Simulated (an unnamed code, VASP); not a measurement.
# Two plane-wave programs on Hf3Pt

```
Pt Hf
1.0
     5.98855    0.00000    0.00000
    -2.99428    5.18624    0.00000
     0.00000    0.00000    5.13953
Pt Hf
2 6
Cartesian
  -0.0414 3.4604 3.8674
  3.0107 1.7376 1.2200
  0.0160 1.8140 1.2983
  -1.4320 4.2670 1.2924
  1.4961 4.2556 1.2896
  3.0225 3.4471 3.8837
  4.4750 0.8687 3.8505
  1.5520 0.9162 3.8688
```

Change from the starting cell: atoms moved at random, drawn with an rms of 0.05 Å.

Alike in both runs: task single point; functional PBE; k mesh 5 × 5 × 5; occupations fermi-dirac, width 0.05 eV; no spin polarisation.

|  | VASP | unnamed code |
| --- | --- | --- |
| version | VASP 6.6.1 | unnamed code |
| potentials or method | VASP PAW PBE potentials, release 64 (Pt, Hf_pv) | unnamed-code PAW |
| plane-wave cutoff (eV) | 520 | 420 |
| valence electrons in the cell | 80 | 192 |

```csv
,VASP,unnamed code,unnamed code less VASP
gap on the k mesh at the Fermi level (eV),none,none,-
pressure (GPa),-0.2,0.5,+0.76
"traceless stress, the component that is largest in VASP (GPa)",0.20,0.20,-0.003
rms of the force components (eV/Å),0.257,0.264,+0.0066
```

Atom by atom the forces differ by 0.012 eV/Å (rms over components). A gap of «none» marks a metal or a gap that the smearing closes. The functional is the same, so the differences come from potentials, cutoffs and numerics. VASP's potentials hold 80 valence electrons a cell and the unnamed code's 192, so a difference there can come from the potentials and not from the codes.

Neither program's run includes spin-orbit coupling.

Time and hardware:

|  | VASP | unnamed code |
| --- | --- | --- |
| wall time | not given | 13 s |
| run on | 1 core | 4 threads |
| processor | Intel Xeon Platinum 8259CL (Skylake/Cascade Lake) | Intel Xeon 6975P-C (Granite Rapids) |
| launch command | `mpirun -np 1 vasp_std > vasp.out` | `dft run input.yaml --threads 4 --pin off --max-ram 10240MiB --backend cpu --events-out ev --progress --plain --runs-dir out` |

Each time is that of a single run on a shared host, so it is rough. A run may also have computed things that aren't shown. The unnamed code was a development build. These times show the scale of the cost.
